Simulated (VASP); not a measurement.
# TaN (P6_3mc) in VASP: notebook, part 2 of 2

VASP 6.6.1. Earlier steps stand in the parts before.

### Step 4. Single point, PBE, collinear spin, ferromagnetic start

Contents of INCAR:

```
ALGO = Normal ; EDIFF = 1E-6
ENCUT = 520 ; GGA = PE
ISIF = 2 ; ISMEAR = 0
ISPIN = 2 ; LASPH = True
LCHARG = False ; LMAXMIX = 4
LORBIT = 11 ; LREAL = False
LWAVE = False ; MAGMOM = 1 1 0 0
NBANDS = 28 ; NELM = 150
PREC = Accurate ; SIGMA = 0.1
```

Contents of KPOINTS:

```
k-points
0
Gamma
  6 6 4
```

Contents of POSCAR:

```
TaN
1.0
   -1.5250005452     -2.6413784260      0.0000000000
    3.0500010905      0.0000000000      0.0000000000
    0.0000000000      0.0000000000      4.9400000000
Ta N
2 2
Direct
    0.3333333333      0.6666666667      0.0000000000
    0.6666666667      0.3333333335      0.5000000000
    0.3333333333      0.6666666667      0.3850000000
    0.6666666667      0.3333333335      0.8850000000
```

Potentials or basis: VASP PAW PBE potentials, release 64 (Ta_pv, N).

Started as:

```sh
$ cat potpaw_PBE.64/Ta_pv/POTCAR potpaw_PBE.64/N/POTCAR > POTCAR
$ mpirun -np 1 vasp_std > vasp.out
```

OUTCAR:

```text
EDIFF = 1E-6
   ENCUT = 520
   GGA = PE
   ISIF = 2
   ISMEAR = 0
   ISPIN = 2
   LASPH = True
   LORBIT = 11
   LREAL = False
   NELM = 150
   PREC = Accurate

 ion  position               nearest neighbor table
   1  0.333  0.667  0.000-   4 1.85   4 1.85   4 1.85   3 1.90   2 3.03   2 3.03   2 3.03   2 3.03
                             2 3.03   2 3.03
   2  0.667  0.333  0.500-   3 1.85   3 1.85   3 1.85   4 1.90   1 3.03   1 3.03   1 3.03   1 3.03
                             1 3.03   1 3.03
   3  0.333  0.667  0.385-   2 1.85   2 1.85   2 1.85   1 1.90
   4  0.667  0.333  0.885-   1 1.85   1 1.85   1 1.85   2 1.90

  LATTYP: Found a hexagonal cell.
 ALAT       =     3.0500010905
 C/A-ratio  =     1.6196715520

  Lattice vectors:

 A1 = (  -1.5250005452,  -2.6413784260,   0.0000000000)
 A2 = (   3.0500010905,   0.0000000000,   0.0000000000)
 A3 = (   0.0000000000,   0.0000000000,   4.9400000000)

Analysis of symmetry for initial positions (statically):
=====================================================================
 Subroutine PRICEL returns:
 Original cell was already a primitive cell.

 Routine SETGRP: Setting up the symmetry group for a
 hexagonal supercell.

 Subroutine GETGRP returns: Found 12 space group operations
 (whereof  6 operations were pure point group operations)
 out of a pool of 24 trial point group operations.

The static configuration has the point symmetry C_3v.
 The point group associated with its full space group is C_6v.

Analysis of symmetry for dynamics (positions and initial velocities):
=====================================================================
 Subroutine PRICEL returns:
 Original cell was already a primitive cell.

 Routine SETGRP: Setting up the symmetry group for a
 hexagonal supercell.

 Subroutine GETGRP returns: Found 12 space group operations
 (whereof  6 operations were pure point group operations)
 out of a pool of 24 trial point group operations.

The dynamic configuration has the point symmetry C_3v.
 The point group associated with its full space group is C_6v.

Analysis of structural, dynamic, and magnetic symmetry:
=====================================================================
 Subroutine PRICEL returns:
 Original cell was already a primitive cell.

 Routine SETGRP: Setting up the symmetry group for a
 hexagonal supercell.

 Subroutine GETGRP returns: Found 12 space group operations
 (whereof  6 operations were pure point group operations)
 out of a pool of 24 trial point group operations.

The overall configuration has the point symmetry C_3v.
 The point group associated with its full space group is C_6v.

 Subroutine INISYM returns: Found 12 space group operations
 (whereof  6 operations are pure point group operations),
 and found     1 'primitive' translations

----------------------------------------------------------------------------------------

                                     Primitive cell

  volume of cell :      39.7977

  direct lattice vectors                    reciprocal lattice vectors
    -1.525000545 -2.641378426  0.000000000     0.000000000 -0.378590205  0.000000000
     3.050001090  0.000000000  0.000000000     0.327868735 -0.189295103  0.000000000
     0.000000000  0.000000000  4.940000000     0.000000000  0.000000000  0.202429150

  length of vectors
[... 83 lines left out ...]
   LREAL  =      F    real-space projection
   EDIFFG = 0.1E-04   stopping-criterion for IOM
   NSW    =      0    number of steps for IOM
   IBRION =     -1    ionic relax: 0-MD 1-quasi-New 2-CG
   NFREE  =      0    steps in history (QN), initial steepest desc. (CG)
   ISIF   =      2    stress and relaxation
   ISYM   =      2    0-nonsym 1-usesym 2-fastsym
   POTIM  = 0.5000    time-step for ionic-motion
   TEBEG  =    0.0;   TEEND  =   0.0 temperature during run
   PSTRESS=    0.0 pullay stress
   NELECT =      32.0000    total number of electrons
   NUPDOWN=      -1.0000    fix difference up-down
   EMIN   =  10.00;   EMAX   =-10.00  energy-range for DOS
   EFERMI =   0.00;   METHOD = LEGACY
   ISMEAR =     0;   SIGMA  =   0.10  broadening in eV -4-tet -1-fermi 0-gaus
   EFERMI_NEDOS =   21; number of points for ismear=-14 and -15
   IALGO  =     38    algorithm
   IMIX   =      4    mixing-type and parameters
     AMIX     =   0.40;   BMIX     =  1.00
     AMIX_MAG =   1.60;   BMIX_MAG =  1.00
  volume/ion in A,a.u.               =       9.95        67.14
  Fermi-wavevector in a.u.,A,eV,Ry     =   1.522319  2.876766 31.530886  2.317455
  Thomas-Fermi vector in A             =   2.630914
   LORBIT       =     11    0 simple, 1 ext, 2 COOP (PROOUT), +10 PAW based schemes
   GGA     = PE    functional components
   LHFCALC =     F    Hartree Fock is set to
   AEXX    =    0.0000 exact exchange contribution
   IVDW    =     0    specifies the selected vdW correction
   LEPSILON=     F    determine dielectric tensor
   LRPA    =     F    only Hartree local field effects (RPA)
 spin polarized calculation
 Gauss-broadening in eV      SIGMA  =   0.10
  energy-cutoff  :      520.00
  volume of cell :       39.80
 maximum number of plane-waves:      1088
 NGX is ok and might be reduce to    24
   NGX = 11   NGY = 11   NGZ = 19

 number of electron      32.0000000 magnetization       0.0025403

 number of electron      32.0000000 magnetization      -0.0000754

 Free energy of the ion-electron system (eV)
  ---------------------------------------------------
  ext. energy  EPLUGINS =         0.00000000
  ---------------------------------------------------
  free energy    TOTEN  =       -37.62315928 eV

  energy without entropy =      -37.61550451  energy(sigma->0) =      -37.61933190

 E-fermi :   9.6927     XC(G=0): -13.5452

 val. band max:        9.6337755736   @ k =   0.1667   0.1667   0.5000
 cond. band min:       9.9798277432   @ k =   0.3333   0.0000   0.2500
 fundamental gap:      0.3460521696
 Fermi energy:         9.6926920239

 spin component 1

 k-point     1 :       0.0000    0.0000    0.0000
  band No.  band energies     occupation
      1     -26.3464      1.00000
      2     -25.2308      1.00000
      3     -25.2308      1.00000
      4     -25.0397      1.00000
      5     -25.0397      1.00000
      6     -24.9924      1.00000
[... 640 lines left out ...]
     27      23.1498      0.00000
     28      23.2432      0.00000
 Fermi energy:         9.6926920239

 spin component 2

 k-point     1 :       0.0000    0.0000    0.0000
  band No.  band energies     occupation
      1     -26.3465      1.00000
      2     -25.2310      1.00000
      3     -25.2310      1.00000
      4     -25.0399      1.00000
      5     -25.0399      1.00000
      6     -24.9925      1.00000
[... 640 lines left out ...]
     27      23.1255      0.00000
     28      23.1268      0.00000

------------------------ aborting loop because EDIFF is reached ----------------------------------------

  FORCE on cell =-STRESS in cart. coord.  units (eV):
  Direction    XX          YY          ZZ          XY          YZ          ZX
  --------------------------------------------------------------------------------------
  -------------------------------------------------------------------------------------
  Total       37.1863166     37.1863166     30.6197792     -0.0000000      0.0000000      0.0000000
  in kB     1497.0495506   1497.0495507   1232.6933905     -0.0000000      0.0000000      0.0000000
  external PRESSURE =    1408.9308306 kB  Pullay stress =       0.0000000 kB

 VOLUME and BASIS-vectors are now :
 -----------------------------------------------------------------------------
  energy-cutoff  :      520.00
  volume of cell :       39.80
      direct lattice vectors                 reciprocal lattice vectors
    -1.525000545 -2.641378426  0.000000000     0.000000000 -0.378590205  0.000000000
     3.050001090  0.000000000  0.000000000     0.327868735 -0.189295103  0.000000000
     0.000000000  0.000000000  4.940000000     0.000000000  0.000000000  0.202429150

 POSITION                                       TOTAL-FORCE (eV/Angst)
 -----------------------------------------------------------------------------------
      1.52500     -0.88046      0.00000        -0.000000     -0.000000      2.278382
      0.00000     -1.76092      2.47000         0.000000      0.000000      2.278382
      1.52500     -0.88046      1.90190        -0.000000     -0.000000     -2.278382
      0.00000     -1.76092      4.37190         0.000000      0.000000     -2.278382
 -----------------------------------------------------------------------------------
    total drift:                               -0.000000     -0.000000      0.000820

  FREE ENERGIE OF THE ION-ELECTRON SYSTEM (eV)
  ---------------------------------------------------
  free  energy   TOTEN  =       -37.6231592842 eV

  energy  without entropy=      -37.6155045107  energy(sigma->0) =      -37.61933190

 total charge

# of ion       s       p       d       tot
------------------------------------------
    1        0.405   6.410   2.996   9.811
    2        0.405   6.410   2.996   9.811
    3        1.298   2.760   0.000   4.058
    4        1.298   2.760   0.000   4.058
--------------------------------------------------
tot          3.406  18.339   5.993  27.737

 magnetization (x)

# of ion       s       p       d       tot
------------------------------------------
    1       -0.000  -0.000  -0.000  -0.000
    2       -0.000  -0.000  -0.000  -0.000
    3        0.000   0.000   0.000   0.000
    4        0.000   0.000   0.000   0.000
--------------------------------------------------
tot          0.000  -0.000  -0.000  -0.000
```

OSZICAR:

```text
N       E                     dE             d eps       ncg     rms          rms(c)
DAV:   1     0.292922448780E+03    0.29292E+03   -0.17349E+04  2352   0.123E+03
DAV:   2    -0.288428575082E+02   -0.32177E+03   -0.30466E+03  2664   0.387E+02
DAV:   3    -0.445603117496E+02   -0.15717E+02   -0.15415E+02  2752   0.835E+01
DAV:   4    -0.446906168173E+02   -0.13031E+00   -0.13009E+00  2660   0.792E+00
DAV:   5    -0.446914857297E+02   -0.86891E-03   -0.86882E-03  2792   0.609E-01    0.616E+01
DAV:   6    -0.376557708386E+02    0.70357E+01   -0.15460E+01  2496   0.331E+01    0.252E+01
DAV:   7    -0.376614961984E+02   -0.57254E-02   -0.11959E+00  2588   0.807E+00    0.146E+01
DAV:   8    -0.376354723968E+02    0.26024E-01   -0.70528E-02  2604   0.176E+00    0.389E+00
DAV:   9    -0.376230722170E+02    0.12400E-01   -0.75927E-03  2624   0.678E-01    0.848E-01
DAV:  10    -0.376230811763E+02   -0.89593E-05   -0.28883E-03  2696   0.357E-01    0.107E-01
DAV:  11    -0.376231693906E+02   -0.88214E-04   -0.20800E-04  2812   0.114E-01    0.809E-02
DAV:  12    -0.376231753495E+02   -0.59589E-05   -0.27077E-05  2680   0.460E-02    0.256E-02
DAV:  13    -0.376231642393E+02    0.11110E-04   -0.48383E-06  2680   0.225E-02    0.117E-02
DAV:  14    -0.376231593145E+02    0.49247E-05   -0.14258E-06  2016   0.100E-02    0.299E-03
DAV:  15    -0.376231592842E+02    0.30389E-07   -0.14435E-07  1592   0.345E-03
   1 F= -.37623159E+02 E0= -.37619332E+02  d E =-.765477E-02  mag=    -0.0000
```

stdout:

```text
POSCAR found type information on POSCAR TaN
 POSCAR found :  2 types and       4 ions
 scaLAPACK will be used
 LDA part: xc-table for (Slater+PW92), standard interpolation
 POSCAR, INCAR and KPOINTS ok, starting setup
 FFT: planning ... GRIDC
 FFT: planning ... GRID_SOFT
 FFT: planning ... GRID
 WAVECAR not read
 entering main loop
```

It took 33 s on 1 thread of Intel Xeon Platinum 8488C (Sapphire Rapids), shared host; peak memory 0.19 GiB.

What came out:

```
Free energy                                           : -37.6232 eV
Pressure                                              : 140.9 GPa
Largest force                                         : 2.278 eV/Å
Band gap on the k mesh                                : zero (filled and empty bands overlap)
Net moment                                            : 0.00 μB per cell
Valence electrons inside the program's atomic spheres : Ta 9.81; N 4.06
```

Forces in eV/Å, atoms in the order of the input:
```
Ta   0.000  0.000  2.278
Ta   0.000  0.000  2.278
N    0.000  0.000 -2.278
N    0.000  0.000 -2.278
```

Levels at points of the mesh, in eV from the Fermi level:
Spin up:
| k point | band 12 | band 13 | band 14 | band 15 | band 16 | band 17 | band 18 | band 19 | band 20 | band 21 |
| --- | --- | --- | --- | --- | --- | --- | --- | --- | --- | --- |
| (0.00, 0.00, 0.00) | -7.79 | -7.79 | -7.47 | -0.74 | -0.74 | -0.25 | 2.24 | 2.76 | 2.76 | 4.65 |
| (0.50, 0.00, 0.00) | -6.30 | -6.09 | -5.13 | -2.35 | -0.95 | 0.53 | 1.53 | 2.13 | 3.87 | 4.42 |
| (0.00, 0.00, 0.50) | -8.37 | -8.37 | -8.37 | 1.30 | 1.30 | 1.30 | 1.30 | 1.97 | 1.97 | 6.81 |
| (0.50, 0.00, 0.50) | -6.43 | -6.41 | -6.41 | -0.37 | -0.37 | 2.25 | 2.25 | 2.37 | 2.37 | 5.07 |
Spin down:
| k point | band 13 | band 14 | band 15 | band 16 | band 17 | band 18 | band 19 | band 20 |
| --- | --- | --- | --- | --- | --- | --- | --- | --- |
| (0.00, 0.00, 0.00) | -7.79 | -7.47 | -0.74 | -0.74 | -0.25 | 2.24 | 2.76 | 2.76 |
| (0.50, 0.00, 0.00) | -6.09 | -5.13 | -2.35 | -0.95 | 0.53 | 1.53 | 2.13 | 3.87 |
| (0.00, 0.00, 0.50) | -8.37 | -8.37 | 1.30 | 1.30 | 1.30 | 1.30 | 1.97 | 1.97 |
| (0.50, 0.00, 0.50) | -6.41 | -6.41 | -0.37 | -0.37 | 2.25 | 2.25 | 2.37 | 2.37 |

Caveat: the k points lie up to 0.40 Å⁻¹ apart; spin-orbit coupling is left out, which moves the levels of the heavy elements; forces of over 1 eV/Å act on the atoms, so gaps and moduli don't describe the material at rest.
